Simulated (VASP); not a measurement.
# B2H4CF6 in VASP: notebook

The runs below take B2H4CF6 through single point, with r2SCAN+D3(BJ).

Program: VASP 6.6.1. These are calculated values, not measurements. Logs are shortened: lines on timing, memory, paths and dates and some standing lists are left out, and cuts for length are marked.

**1. The cell of the first run**

The cell holds a disordered packing, 39 atoms: a = 8.123 Å, b = 8.123 Å, c = 8.123 Å, α = 90.00°, β = 90.00°, γ = 90.00°.

**2. Single point, r2SCAN+D3(BJ)**

POSCAR

```
B2H4CF6
1.0
    8.1227830000      0.0000000000      0.0000000000
    0.0000000000      8.1227830000      0.0000000000
    0.0000000000      0.0000000000      8.1227830000
C H B F
3 12 6 18
Direct
    0.4922943282      0.4293602328      0.6378478903
    0.5999914069      0.0767347841      0.3629051767
    0.3572544041      0.3065082497     -0.0091594223
    0.4485531621      0.5489867204      0.6606972019
    0.4721780700      0.4245835448      0.4718826048
    0.4151163462      0.3380614747      0.6900590598
    0.6285653575      0.4284615261      0.6472535337
    0.7137455229      0.1078325003      0.2950220386
    0.5152544393      0.1808739689      0.3823566381
    0.6360381657      0.0280322643      0.5043714697
    0.5175689170     -0.0354188952      0.2904669496
    0.4484916069      0.2424046044      0.0596962888
    0.3148058984      0.2306352392     -0.1134217177
    0.4138852411      0.4206070752     -0.0551411998
    0.2456054778      0.3258489116      0.0485794093
    0.6953405009      0.8913693743      0.9636721798
    0.9685473562      0.4940178754      0.4255684289
    0.7995166189      0.9082847591      0.5955101841
    0.1186785367      0.9819048471      0.2249352223
    1.0119561239      0.2790422938      0.8201130081
    0.5527908354      0.5583677417      0.1751123968
    0.5589217390      0.8029514022      0.9936619013
    0.8406970862      0.8371145702      0.9823357339
    0.6542215888      1.0535797891      0.9504747326
    1.0571992382      0.5513996865      0.5526554138
    1.0443095673      0.4524803876      0.2891496671
    0.8052535689      0.5030911204      0.4610858126
    0.8503858838      1.0604862890      0.6447051460
    0.9075214739      0.8580679799      0.4827040191
    0.6818352774      0.8231784599      0.6699674237
    0.0885410825      0.8294078520      0.2016057797
    0.0504383781      1.1056432260      0.1608438881
    0.2238272277      1.0149846426      0.3569466278
    0.8861125553      0.3892262049      0.8628200458
    1.1227925207      0.3197180080      0.7240498731
    1.0056528655      0.1373297797      0.8922188368
    0.6472042895      0.4485039179      0.0891073909
    0.6210802381      0.6678006787      0.2732807216
    0.3999614418      0.5153775498      0.2189151181
```

INCAR.step1

```
SYSTEM = B2H4CF6
  PREC = Accurate
  ENCUT = 520
  ISMEAR = -1
  SIGMA = 0.05
  LREAL = Auto
  LASPH = .TRUE.
  NELM = 60
  NBANDS = 109
  GGA = PE
  ALGO = Normal
  EDIFF = 1E-4
  LWAVE = .TRUE.
  LCHARG = .FALSE.
```

INCAR.step2

```
SYSTEM = B2H4CF6
  PREC = Accurate
  ENCUT = 520
  EDIFF = 1E-7
  ISMEAR = -1
  SIGMA = 0.05
  LREAL = Auto
  LASPH = .TRUE.
  NELM = 60
  ALGO = Normal
  ISIF = 2
  LWAVE = .FALSE.
  LCHARG = .FALSE.
  METAGGA = R2SCAN
  LMIXTAU = .TRUE.
  IVDW = 12
  VDW_S6 = 1.0
  VDW_S8 = 0.78981345
  VDW_A1 = 0.49484001
  VDW_A2 = 5.73083694
  NBANDS = 109
  ISTART = 1
```

KPOINTS

```
Automatic mesh
0
G
  1 1 1
  0 0 0
```

Potentials or basis: VASP PAW PBE potentials, release 64 (C, H, B, F).

The run is started by

```
$ cat potpaw_PBE.64/C/POTCAR potpaw_PBE.64/H/POTCAR potpaw_PBE.64/B/POTCAR potpaw_PBE.64/F/POTCAR > POTCAR
$ cp INCAR.step1 INCAR
$ mpirun -np 1 vasp_gam > vasp.out
$ cp INCAR.step2 INCAR
$ mpirun -np 1 vasp_gam > vasp.out
```

OUTCAR:

```text
SYSTEM = B2H4CF6
   PREC = Accurate
   ENCUT = 520
   EDIFF = 1E-7
   ISMEAR = -1
   LREAL = Auto
   LASPH = .TRUE.
   NELM = 60
   ISIF = 2
   METAGGA = R2SCAN
   IVDW = 12
   ISTART = 1
 IVDW          = 12

 ion  position               nearest neighbor table
   1  0.492  0.429  0.638-   4 1.05   6 1.06   7 1.11   5 1.36
   2  0.600  0.077  0.363-   9 1.10   8 1.11  10 1.25  11 1.27
   3  0.357  0.307  0.991-  15 1.03  12 1.06  14 1.10  13 1.10
   4  0.449  0.549  0.661-   1 1.05
   5  0.472  0.425  0.472-   1 1.36
   6  0.415  0.338  0.690-   1 1.06
   7  0.629  0.428  0.647-   1 1.11
   8  0.714  0.108  0.295-   2 1.11
   9  0.515  0.181  0.382-   2 1.10
  10  0.636  0.028  0.504-   2 1.25
  11  0.518  0.965  0.290-   2 1.27
  12  0.448  0.242  0.060-   3 1.06
  13  0.315  0.231  0.887-   3 1.10
  14  0.414  0.421  0.945-   3 1.10
  15  0.246  0.326  0.049-   3 1.03
  16  0.695  0.891  0.964-  23 1.27  22 1.34  24 1.36
  17  0.969  0.494  0.426-  26 1.31  25 1.34  27 1.36
  18  0.800  0.908  0.596-  30 1.33  29 1.33  28 1.36
  19  0.119  0.982  0.225-  32 1.26  31 1.28  33 1.40
  20  0.012  0.279  0.820-  35 1.24  36 1.29  34 1.40
  21  0.553  0.558  0.175-  38 1.32  39 1.34  37 1.37
  22  0.559  0.803  0.994-  16 1.34
  23  0.841  0.837  0.982-  16 1.27
  24  0.654  0.054  0.950-  16 1.36
  25  0.057  0.551  0.553-  17 1.34
  26  0.044  0.452  0.289-  17 1.31
  27  0.805  0.503  0.461-  17 1.36
[... 10 lines left out ...]
  38  0.621  0.668  0.273-  21 1.32
  39  0.400  0.515  0.219-  21 1.34

  LATTYP: Found a simple cubic cell.
 ALAT       =     8.1227830000

  Lattice vectors:

 A1 = (   8.1227830000,   0.0000000000,   0.0000000000)
 A2 = (   0.0000000000,   8.1227830000,   0.0000000000)
 A3 = (   0.0000000000,   0.0000000000,   8.1227830000)

Analysis of symmetry for initial positions (statically):
=====================================================================
 Subroutine PRICEL returns:
 Original cell was already a primitive cell.

 Routine SETGRP: Setting up the symmetry group for a
 simple cubic supercell.

 Subroutine GETGRP returns: Found  1 space group operations
 (whereof  1 operations were pure point group operations)
 out of a pool of 48 trial point group operations.

The static configuration has the point symmetry C_1 .

Analysis of symmetry for dynamics (positions and initial velocities):
=====================================================================
 Subroutine PRICEL returns:
 Original cell was already a primitive cell.

 Routine SETGRP: Setting up the symmetry group for a
 simple cubic supercell.

 Subroutine GETGRP returns: Found  1 space group operations
 (whereof  1 operations were pure point group operations)
 out of a pool of 48 trial point group operations.

The dynamic configuration has the point symmetry C_1 .

 Subroutine INISYM returns: Found  1 space group operations
 (whereof  1 operations are pure point group operations),
 and found     1 'primitive' translations

----------------------------------------------------------------------------------------

                                     Primitive cell

  volume of cell :     535.9380

  direct lattice vectors                    reciprocal lattice vectors
     8.122783000  0.000000000  0.000000000     0.123110515  0.000000000  0.000000000
     0.000000000  8.122783000  0.000000000     0.000000000  0.123110515  0.000000000
     0.000000000  0.000000000  8.122783000     0.000000000  0.000000000  0.123110515

  length of vectors
     8.122783000  8.122783000  8.122783000     0.123110515  0.123110515  0.123110515

  position of ions in fractional coordinates (direct lattice)
     0.492294328  0.429360233  0.637847890
     0.599991407  0.076734784  0.362905177
     0.357254404  0.306508250  0.990840578
     0.448553162  0.548986720  0.660697202
     0.472178070  0.424583545  0.471882605
     0.415116346  0.338061475  0.690059060
[... 31 lines left out ...]
     0.621080238  0.667800679  0.273280722
     0.399961442  0.515377550  0.218915118

  ion indices of the primitive-cell ions
   primitive index   ion index
                 1           1
                 2           2
                 3           3
                 4           4
                 5           5
                 6           6
[... 31 lines left out ...]
                38          38
                39          39

----------------------------------------------------------------------------------------

 KPOINTS: Automatic mesh

Automatic generation of k-mesh.
 Grid dimensions read from file:
 generate k-points for:    1    1    1

 Generating k-lattice:

  Cartesian coordinates                     Fractional coordinates (reciprocal lattice)
     0.123110515  0.000000000  0.000000000     1.000000000  0.000000000  0.000000000
     0.000000000  0.123110515  0.000000000     0.000000000  1.000000000  0.000000000
     0.000000000  0.000000000  0.123110515     0.000000000  0.000000000  1.000000000

  Length of vectors
     0.123110515  0.123110515  0.123110515

  Shift w.r.t. Gamma in fractional coordinates (k-lattice)
     0.000000000  0.000000000  0.000000000

 Subroutine IBZKPT returns following result:
 ===========================================

 Found      1 irreducible k-points:

 Following reciprocal coordinates:
            Coordinates               Weight
  0.000000  0.000000  0.000000      1.000000
   k-points           NKPTS =      1   k-points in BZ     NKDIM =      1   number of bands    NBANDS=    109
   number of dos      NEDOS =    301   number of ions     NIONS =     39
   total plane-waves  NPLWV = 216000
   dimension x,y,z NGX =    60 NGY =   60 NGZ =   60
   dimension x,y,z NGXF=   120 NGYF=  120 NGZF=  120
   ions per type =               3  12   6  18
   NGX,Y,Z   is equivalent  to a cutoff of  12.28, 12.28, 12.28 a.u.
   NGXF,Y,Z  is equivalent  to a cutoff of  24.56, 24.56, 24.56 a.u.
 SYSTEM =  B2H4CF6
   PREC   = accura    normal or accurate (medium, high low for compatibility)
   ISTART =      1    job   : 0-new  1-cont  2-samecut
   ICHARG =      0    charge: 1-file 2-atom 10-const
   ISPIN  =      1    spin polarized calculation?
   LNONCOLLINEAR =      F non collinear calculations
   LSORBIT =      F    spin-orbit coupling
   LASPH  =      T    aspherical Exc in radial PAW
   ENCUT  =  520.0 eV  38.22 Ry    6.18 a.u.  15.10 15.10 15.10*2*pi/ulx,y,z
   NELM   =     60;   NELMIN=  2; NELMDL=  0     # of ELM steps
   EDIFF  = 0.1E-06   stopping-criterion for ELM
   LREAL  =      T    real-space projection
   EDIFFG = 0.1E-05   stopping-criterion for IOM
   NSW    =      0    number of steps for IOM
   IBRION =     -1    ionic relax: 0-MD 1-quasi-New 2-CG
   NFREE  =      0    steps in history (QN), initial steepest desc. (CG)
   ISIF   =      2    stress and relaxation
   ISYM   =      2    0-nonsym 1-usesym 2-fastsym
   POTIM  = 0.5000    time-step for ionic-motion
   TEBEG  =    0.0;   TEEND  =   0.0 temperature during run
   PSTRESS=    0.0 pullay stress
   NELECT =     168.0000    total number of electrons
   NUPDOWN=      -1.0000    fix difference up-down
   EMIN   =  10.00;   EMAX   =-10.00  energy-range for DOS
   EFERMI =   0.00;   METHOD = LEGACY
   ISMEAR =    -1;   SIGMA  =   0.05  broadening in eV -4-tet -1-fermi 0-gaus
   EFERMI_NEDOS =   21; number of points for ismear=-14 and -15
   IALGO  =     38    algorithm
   IMIX   =      4    mixing-type and parameters
     AMIX     =   0.40;   BMIX     =  1.00
     AMIX_MAG =   1.60;   BMIX_MAG =  1.00
  volume/ion in A,a.u.               =      13.74        92.74
  Fermi-wavevector in a.u.,A,eV,Ry     =   1.112089  2.101544 16.826911  1.236743
  Thomas-Fermi vector in A             =   2.248660
   LORBIT       =      0    0 simple, 1 ext, 2 COOP (PROOUT), +10 PAW based schemes
   METAGGA = R2SCAN    functional components
   LHFCALC =     F    Hartree Fock is set to
   AEXX    =    0.0000 exact exchange contribution
   IVDW    =    12    specifies the selected vdW correction
   LEPSILON=     F    determine dielectric tensor
   LRPA    =     F    only Hartree local field effects (RPA)
 non-spin polarized calculation
  energy-cutoff  :      520.00
  volume of cell :      535.94
 maximum number of plane-waves:      7206
   NGX = 31   NGY = 31   NGZ = 31

 number of electron     168.0000005 magnetization

 Free energy of the ion-electron system (eV)
  ---------------------------------------------------
  ext. energy  EPLUGINS =         0.00000000
  ---------------------------------------------------
  free energy    TOTEN  =      -239.71871110 eV

  energy without entropy =     -239.71871110  energy(sigma->0) =     -239.71871110

 E-fermi :  -2.8265     XC(G=0):  -7.0207

 val. band max:       -4.1115408249   @ k =   0.0000   0.0000   0.0000
 cond. band min:       1.9954027417   @ k =   0.0000   0.0000   0.0000
 fundamental gap:      6.1069435667
 Fermi energy:        -2.8264701507

 k-point     1 :       0.0000    0.0000    0.0000
  band No.  band energies     occupation
      1     -30.6057      2.00000
      2     -30.4441      2.00000
      3     -30.4207      2.00000
      4     -30.3221      2.00000
      5     -29.7207      2.00000
      6     -29.6948      2.00000
[... 88 lines left out ...]
     95       5.1806      0.00000
     96       5.2928      0.00000
 [bands above 96 left out]

------------------------ aborting loop because EDIFF is reached ----------------------------------------

 Edisp (eV)   -0.72632

 E8    (eV) :    -0.1269

  FORCE on cell =-STRESS in cart. coord.  units (eV):
  Direction    XX          YY          ZZ          XY          YZ          ZX
  --------------------------------------------------------------------------------------
  -------------------------------------------------------------------------------------
  Total      -1.60865     1.35888    -2.03543    -0.69474    -4.09565     0.32958
  in kB      -4.80903     4.06234    -6.08488    -2.07690   -12.24387     0.98526
  external pressure =       -2.28 kB  Pullay stress =        0.00 kB

 VOLUME and BASIS-vectors are now :
 -----------------------------------------------------------------------------
  energy-cutoff  :      520.00
  volume of cell :      535.94
      direct lattice vectors                 reciprocal lattice vectors
     8.122783000  0.000000000  0.000000000     0.123110515  0.000000000  0.000000000
     0.000000000  8.122783000  0.000000000     0.000000000  0.123110515  0.000000000
     0.000000000  0.000000000  8.122783000     0.000000000  0.000000000  0.123110515

 POSITION                                       TOTAL-FORCE (eV/Angst)
 -----------------------------------------------------------------------------------
      3.99880      3.48760      5.18110         1.071099      0.084096     -5.555146
      4.87360      0.62330      2.94780        -1.237949     -3.215815      0.776396
      2.90190      2.48970      8.04838         0.520382     -0.599190     -2.575501
      3.64350      4.45930      5.36670        -0.548911      1.279042      0.560752
      3.83540      3.44880      3.83300         0.327551     -0.090765      4.120077
      3.37190      2.74600      5.60520         0.121480     -0.677842      0.260174
[... 31 lines left out ...]
      5.04490      5.42440      2.21980         0.402744      0.712158     -0.576789
      3.24880      4.18630      1.77820         0.352852      0.790101     -0.705828
 -----------------------------------------------------------------------------------
    total drift:                                0.002092     -0.005462     -0.014521

  FREE ENERGIE OF THE ION-ELECTRON SYSTEM (eV)
  ---------------------------------------------------
  free  energy   TOTEN  =      -240.4450337501 eV

  energy  without entropy=     -240.4450337501  energy(sigma->0) =     -240.44503375
```

Run time: 8.4 min. Hardware: 1 thread of Intel Xeon Platinum 8259CL at 2.50GHz (Skylake/Cascade Lake), shared host; peak memory 0.56 GiB.

What came out:

| Item | Value |
| --- | --- |
| Free energy | -240.4450 eV |
| Pressure | -0.2 GPa |
| Largest force | 5.887 eV/Å |
| Band gap on the k mesh | 6.11 eV |
| Dispersion energy per atom | -0.019 eV |

Forces in eV/Å, atoms in the order of the input:
```
C    1.071  0.084 -5.555
C   -1.238 -3.216  0.776
C    0.520 -0.599 -2.576
H   -0.549  1.279  0.561
H    0.328 -0.091  4.120
H    0.121 -0.678  0.260
H   -1.008 -0.542  0.551
H   -0.553 -0.064  0.302
H    0.504 -0.298 -0.079
H   -1.285  1.172 -3.318
H    2.215  2.619  1.861
H    0.122 -0.464  0.599
H    0.983  0.027  0.160
H   -0.633 -0.551 -0.068
H   -1.461  0.730  1.753
B   -3.294  2.560  0.831
B   -0.342  1.543  1.793
B    1.763  1.765 -0.619
B    2.537  0.170  4.304
B   -4.869  1.305  3.040
B    0.558 -2.488  1.367
F    0.341 -0.831 -0.392
F    1.488 -0.672 -0.235
F    1.157 -1.252 -0.353
F    0.082 -0.140 -0.925
F   -0.840 -0.249  0.137
F    1.406 -0.851 -1.321
F   -1.019 -0.682  0.607
F   -0.973 -1.198 -0.043
F    0.590 -0.011 -0.017
F   -0.354 -1.619 -1.002
F   -1.164  1.503 -0.666
F   -0.871 -0.288 -1.551
F    1.832 -1.310 -0.851
F    2.682  0.810 -2.679
F    0.170 -0.961 -0.178
F   -0.772  1.985  0.687
F    0.403  0.712 -0.577
F    0.353  0.790 -0.706
```

Levels at points of the mesh, in eV from the valence-band top:
| k point | band 81 | band 82 | band 83 | band 84 | band 85 | band 86 | band 87 | band 88 |
| --- | --- | --- | --- | --- | --- | --- | --- | --- |
| (0.00, 0.00, 0.00) | -1.56 | -1.45 | -0.95 | 0.00 | 6.11 | 6.96 | 7.24 | 7.58 |

Caveat: the k points lie up to 0.77 Å⁻¹ apart; the atoms stand as in a frame of molecular dynamics; the PAW data sets were made with another functional, which shifts forces and pressure a little.

(Continued in part 2 of 2.)
